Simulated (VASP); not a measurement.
# BP in VASP: single point with PBE+D4

Aim: the single point of BP with PBE+D4.

Program: VASP 6.6.1. These are calculated values, not measurements. Logs are shortened: lines on timing, memory, paths and dates and some standing lists are left out, and cuts for length are marked.

**1. The cell of the first run**

The cell holds a slab with vacuum, 2 atoms: a = 3.249 Å, b = 3.249 Å, c = 22.800 Å, α = 90.00°, β = 90.00°, γ = 120.00°.

**2. Single point, PBE+D4**

INCAR reads:

```
  PREC = Accurate
  ENCUT = 420
  EDIFF = 1E-6
  ISMEAR = 0
  SIGMA = 0.04
  LREAL = F
  LASPH = T
  NELM = 120
  ALGO = Normal
  ISIF = 2
  LWAVE = F
  LCHARG = F
  LDIPOL = T
  IDIPOL = 3
  DIPOL = 0.5 0.5 0.330
  GGA = PE
  IVDW = 13
  NBANDS = 11
  GGA_COMPAT = F
  NELMDL = -8
```

KPOINTS reads:

```
regular mesh
0
Gamma
  12 12 1
```

POSCAR reads:

```
BP
1.0
    3.2491563165      0.0000000000      0.0000000000
   -1.6245781583      2.8138519110      0.0000000000
    0.0000000000      0.0000000000     22.8000000000
B P
1 1
Direct
    0.3333333333      0.6666666667      0.3300275262
    0.6666666667      0.3333333333      0.3302934142
```

Potentials or basis: VASP PAW PBE potentials, release 64 (B, P).

Started as:

```
> cat potpaw_PBE.64/B/POTCAR potpaw_PBE.64/P/POTCAR > POTCAR
> mpirun -np 1 vasp_std > vasp.out
```

OUTCAR:

```text
PREC = Accurate
   ENCUT = 420
   EDIFF = 1E-6
   ISMEAR = 0
   LREAL = F
   LASPH = T
   NELM = 120
   ISIF = 2
   GGA = PE
   IVDW = 13
   NELMDL = -8

 ion  position               nearest neighbor table
   1  0.333  0.667  0.330-   2 1.88   2 1.88   2 1.88
   2  0.667  0.333  0.330-   1 1.88   1 1.88   1 1.88

  LATTYP: Found a hexagonal cell.
 ALAT       =     3.2491563165
 C/A-ratio  =     7.0172062465

  Lattice vectors:

 A1 = (   3.2491563165,   0.0000000000,   0.0000000000)
 A2 = (  -1.6245781583,   2.8138519110,   0.0000000000)
 A3 = (   0.0000000000,   0.0000000000,  22.8000000000)

Analysis of symmetry for initial positions (statically):
=====================================================================
 Subroutine PRICEL returns:
 Original cell was already a primitive cell.

 Routine SETGRP: Setting up the symmetry group for a
 hexagonal supercell.

 Subroutine GETGRP returns: Found  6 space group operations
 (whereof  6 operations were pure point group operations)
 out of a pool of 24 trial point group operations.

The static configuration has the point symmetry C_3v.

Analysis of symmetry for dynamics (positions and initial velocities):
=====================================================================
 Subroutine PRICEL returns:
 Original cell was already a primitive cell.

 Routine SETGRP: Setting up the symmetry group for a
 hexagonal supercell.

 Subroutine GETGRP returns: Found  6 space group operations
 (whereof  6 operations were pure point group operations)
 out of a pool of 24 trial point group operations.

The dynamic configuration has the point symmetry C_3v.

 Subroutine INISYM returns: Found  6 space group operations
 (whereof  6 operations are pure point group operations),
 and found     1 'primitive' translations

----------------------------------------------------------------------------------------

                                     Primitive cell

  volume of cell :     208.4523

  direct lattice vectors                    reciprocal lattice vectors
     3.249156317  0.000000000  0.000000000     0.307772204  0.177692365  0.000000000
    -1.624578158  2.813851911  0.000000000     0.000000000  0.355384729  0.000000000
     0.000000000  0.000000000 22.800000000     0.000000000  0.000000000  0.043859649

  length of vectors
     3.249156317  3.249156317 22.800000000     0.355384729  0.355384729  0.043859649

  position of ions in fractional coordinates (direct lattice)
     0.333333333  0.666666667  0.330027526
     0.666666667  0.333333333  0.330293414

  ion indices of the primitive-cell ions
   primitive index   ion index
                 1           1
                 2           2

----------------------------------------------------------------------------------------

 KPOINTS: regular mesh

Automatic generation of k-mesh.
 Grid dimensions read from file:
 generate k-points for:   12   12    1

 Generating k-lattice:

  Cartesian coordinates                     Fractional coordinates (reciprocal lattice)
     0.025647684  0.014807697  0.000000000     0.083333333  0.000000000  0.000000000
     0.000000000  0.029615394  0.000000000     0.000000000  0.083333333  0.000000000
     0.000000000  0.000000000  0.043859649     0.000000000  0.000000000  1.000000000

  Length of vectors
     0.029615394  0.029615394  0.043859649

  Shift w.r.t. Gamma in fractional coordinates (k-lattice)
     0.000000000  0.000000000  0.000000000

 Subroutine IBZKPT returns following result:
 ===========================================

 Found     19 irreducible k-points:

 Following reciprocal coordinates:
            Coordinates               Weight
  0.000000  0.000000  0.000000      1.000000
  0.083333  0.000000  0.000000      6.000000
  0.166667  0.000000  0.000000      6.000000
  0.250000  0.000000  0.000000      6.000000
  0.333333  0.000000  0.000000      6.000000
  0.416667  0.000000  0.000000      6.000000
[... 11 lines left out ...]
  0.333333  0.250000  0.000000     12.000000
  0.333333  0.333333  0.000000      2.000000
   k-points           NKPTS =     19   k-points in BZ     NKDIM =     19   number of bands    NBANDS=     11
   number of dos      NEDOS =    301   number of ions     NIONS =      2
   total plane-waves  NPLWV =  92160
   dimension x,y,z NGX =    24 NGY =   24 NGZ =  160
   dimension x,y,z NGXF=    48 NGYF=   48 NGZF=  320
   ions per type =               1   1
   NGX,Y,Z   is equivalent  to a cutoff of  12.28, 12.28, 11.67 a.u.
   NGXF,Y,Z  is equivalent  to a cutoff of  24.56, 24.56, 23.33 a.u.
 SYSTEM =  unknown system
   PREC   = accura    normal or accurate (medium, high low for compatibility)
   ISTART =      0    job   : 0-new  1-cont  2-samecut
   ICHARG =      2    charge: 1-file 2-atom 10-const
   ISPIN  =      1    spin polarized calculation?
   LNONCOLLINEAR =      F non collinear calculations
   LSORBIT =      F    spin-orbit coupling
   LASPH  =      T    aspherical Exc in radial PAW
   ENCUT  =  420.0 eV  30.87 Ry    5.56 a.u.   5.43  5.43 38.10*2*pi/ulx,y,z
   NELM   =    120;   NELMIN=  2; NELMDL= -8     # of ELM steps
   EDIFF  = 0.1E-05   stopping-criterion for ELM
   LREAL  =      F    real-space projection
   EDIFFG = 0.1E-04   stopping-criterion for IOM
   NSW    =      0    number of steps for IOM
   IBRION =     -1    ionic relax: 0-MD 1-quasi-New 2-CG
   NFREE  =      0    steps in history (QN), initial steepest desc. (CG)
   ISIF   =      2    stress and relaxation
   ISYM   =      2    0-nonsym 1-usesym 2-fastsym
   POTIM  = 0.5000    time-step for ionic-motion
   TEBEG  =    0.0;   TEEND  =   0.0 temperature during run
   PSTRESS=    0.0 pullay stress
   NELECT =       8.0000    total number of electrons
   NUPDOWN=      -1.0000    fix difference up-down
   EMIN   =  10.00;   EMAX   =-10.00  energy-range for DOS
   EFERMI =   0.00;   METHOD = LEGACY
   ISMEAR =     0;   SIGMA  =   0.04  broadening in eV -4-tet -1-fermi 0-gaus
   EFERMI_NEDOS =   21; number of points for ismear=-14 and -15
   IALGO  =     38    algorithm
   IMIX   =      4    mixing-type and parameters
     AMIX     =   0.40;   BMIX     =  1.00
     AMIX_MAG =   1.60;   BMIX_MAG =  1.00
  volume/ion in A,a.u.               =     104.23       703.35
  Fermi-wavevector in a.u.,A,eV,Ry     =   0.552208  1.043522  4.148873  0.304934
  Thomas-Fermi vector in A             =   1.584547
   LORBIT       =      0    0 simple, 1 ext, 2 COOP (PROOUT), +10 PAW based schemes
   GGA     = PE    functional components
   LHFCALC =     F    Hartree Fock is set to
   AEXX    =    0.0000 exact exchange contribution
   IVDW    =    13    specifies the selected vdW correction
   LEPSILON=     F    determine dielectric tensor
   LRPA    =     F    only Hartree local field effects (RPA)
 non-spin polarized calculation
 Gauss-broadening in eV      SIGMA  =   0.04
  energy-cutoff  :      420.00
  volume of cell :      208.45
 maximum number of plane-waves:      4169
 NGX is ok and might be reduce to    24
   NGX = 11   NGY = 11   NGZ = 77

 dipolmoment           0.000000      0.000000      0.000004 electrons x Angstroem

 number of electron       7.9999999 magnetization

 dipolmoment           0.000000      0.000000     -0.000089 electrons x Angstroem

 Free energy of the ion-electron system (eV)
  ---------------------------------------------------
  ext. energy  EPLUGINS =         0.00000000
  ---------------------------------------------------
  free energy    TOTEN  =       -12.15827153 eV

  energy without entropy =      -12.15827153  energy(sigma->0) =      -12.15827153

 E-fermi :  -3.5914     XC(G=0):  -1.8751

 val. band max:       -3.7947660171   @ k =   0.3333   0.3333   0.0000
 cond. band min:      -2.8545046322   @ k =   0.3333   0.3333   0.0000
 fundamental gap:      0.9402613849
 Fermi energy:        -3.5914148420

 k-point     1 :       0.0000    0.0000    0.0000
  band No.  band energies     occupation
      1     -17.2849      2.00000
      2      -7.7824      2.00000
      3      -5.4484      2.00000
      4      -5.4484      2.00000
      5       0.0425      0.00000
      6       0.7873      0.00000
      7       0.7873      0.00000
      8       1.1612      0.00000
      9       1.3787      0.00000
     10       1.5244      0.00000
     11       2.1661      0.00000

 k-point     2 :       0.0833    0.0000    0.0000
  band No.  band energies     occupation
      1     -17.1821      2.00000
      2      -7.6711      2.00000
      3      -5.9845      2.00000
      4      -5.6456      2.00000
      5       0.1517      0.00000
      6       0.5874      0.00000
      7       1.2052      0.00000
      8       1.2902      0.00000
      9       1.5896      0.00000
     10       1.9945      0.00000
     11       2.2959      0.00000

 k-point     3 :       0.1667    0.0000    0.0000
  band No.  band energies     occupation
      1     -16.8768      2.00000
      2      -7.3399      2.00000
      3      -7.2344      2.00000
      4      -6.1025      2.00000
      5       0.0819      0.00000
      6       0.6141      0.00000
      7       1.6743      0.00000
      8       1.9910      0.00000
      9       2.3188      0.00000
     10       2.6649      0.00000
     11       2.8378      0.00000

 k-point     4 :       0.2500    0.0000    0.0000
  band No.  band energies     occupation
      1     -16.3800      2.00000
      2      -8.7175      2.00000
      3      -6.7993      2.00000
      4      -6.6038      2.00000
      5      -0.3491      0.00000
      6       1.2033      0.00000
      7       1.2396      0.00000
      8       2.3301      0.00000
      9       2.6494      0.00000
     10       3.3375      0.00000
     11       3.5702      0.00000

 k-point     5 :       0.3333    0.0000    0.0000
  band No.  band energies     occupation
      1     -15.7218      2.00000
      2     -10.1713      2.00000
      3      -7.0183      2.00000
      4      -6.0774      2.00000
      5      -0.7215      0.00000
      6      -0.3074      0.00000
      7       2.0792      0.00000
      8       3.2203      0.00000
      9       3.5689      0.00000
     10       4.2390      0.00000
     11       4.4676      0.00000
[... 141 lines left out ...]
 k-point    16 :       0.4167    0.1667    0.0000
  band No.  band energies     occupation
      1     -14.3601      2.00000
      2     -11.7877      2.00000
      3      -8.6884      2.00000
      4      -4.4702      2.00000
      5      -2.3780      0.00000
      6       0.9139      0.00000
      7       3.7488      0.00000
      8       4.2233      0.00000
      9       5.2705      0.00000
     10       6.2004      0.00000
     11       6.5211      0.00000

 k-point    17 :       0.2500    0.2500    0.0000
  band No.  band energies     occupation
      1     -14.7892      2.00000
      2     -10.9135      2.00000
      3      -9.0414      2.00000
      4      -5.0074      2.00000
      5      -1.5628      0.00000
      6       2.2406      0.00000
      7       3.2752      0.00000
      8       3.4076      0.00000
      9       3.8949      0.00000
     10       4.8870      0.00000
     11       5.0221      0.00000

 k-point    18 :       0.3333    0.2500    0.0000
  band No.  band energies     occupation
      1     -14.2232      2.00000
      2     -11.5331      2.00000
      3      -9.4874      2.00000
      4      -4.2554      2.00000
      5      -2.4262      0.00000
      6       2.5301      0.00000
      7       2.9771      0.00000
      8       4.1782      0.00000
      9       5.1576      0.00000
     10       6.0885      0.00000
     11       6.3203      0.00000

 k-point    19 :       0.3333    0.3333    0.0000
  band No.  band energies     occupation
      1     -13.9833      2.00000
      2     -11.6109      2.00000
      3      -9.8879      2.00000
      4      -3.7948      2.00000
      5      -2.8545      0.00000
      6       2.6367      0.00000
      7       3.3680      0.00000
      8       4.6137      0.00000
      9       5.5527      0.00000
     10       6.6776      0.00000
     11       6.7431      0.00000

------------------------ aborting loop because EDIFF is reached ----------------------------------------

 vacuum level on the upper side and lower side of the slab       (xc-potential included)        -0.009        -0.007

  DFT-D4 for vdW energy calculation

  Edisp (eV):   -0.29521

  FORCE on cell =-STRESS in cart. coord.  units (eV):
  Direction    XX          YY          ZZ          XY          YZ          ZX
  --------------------------------------------------------------------------------------
  -------------------------------------------------------------------------------------
  Total      -1.46174    -1.46174    -0.00457     0.00000     0.00000     0.00000
  in kB     -11.23503   -11.23503    -0.03515     0.00000     0.00000     0.00000
  external pressure =       -7.50 kB  Pullay stress =        0.00 kB

 VOLUME and BASIS-vectors are now :
 -----------------------------------------------------------------------------
  energy-cutoff  :      420.00
  volume of cell :      208.45
      direct lattice vectors                 reciprocal lattice vectors
     3.249156317  0.000000000  0.000000000     0.307772204  0.177692365  0.000000000
    -1.624578158  2.813851911  0.000000000     0.000000000  0.355384729  0.000000000
     0.000000000  0.000000000 22.800000000     0.000000000  0.000000000  0.043859649

 POSITION                                       TOTAL-FORCE (eV/Angst)
 -----------------------------------------------------------------------------------
     -0.00000      1.87590      7.52463         0.000000     -0.000000      0.017211
      1.62458      0.93795      7.53069        -0.000000      0.000000     -0.017211
 -----------------------------------------------------------------------------------
    total drift:                               -0.000000     -0.000000     -0.000132

  FREE ENERGIE OF THE ION-ELECTRON SYSTEM (eV)
  ---------------------------------------------------
  free  energy   TOTEN  =       -12.4534836835 eV

  energy  without entropy=      -12.4534836835  energy(sigma->0) =      -12.45348368

 vacuum level on the upper side and lower side of the slab         1.380         1.382
```

Run time: 51 s. Hardware: 1 thread of Intel Xeon 8481C, shared host; peak memory 0.28 GiB.

Results:

```
Free energy                : -12.4535 eV
Largest force              : 0.017 eV/Å
Band gap on the k mesh     : 0.94 eV
Dispersion energy per atom : -0.148 eV
```

Forces in eV/Å, atoms in the order of the input:
```
B    0.000  0.000  0.017
P    0.000  0.000 -0.017
```
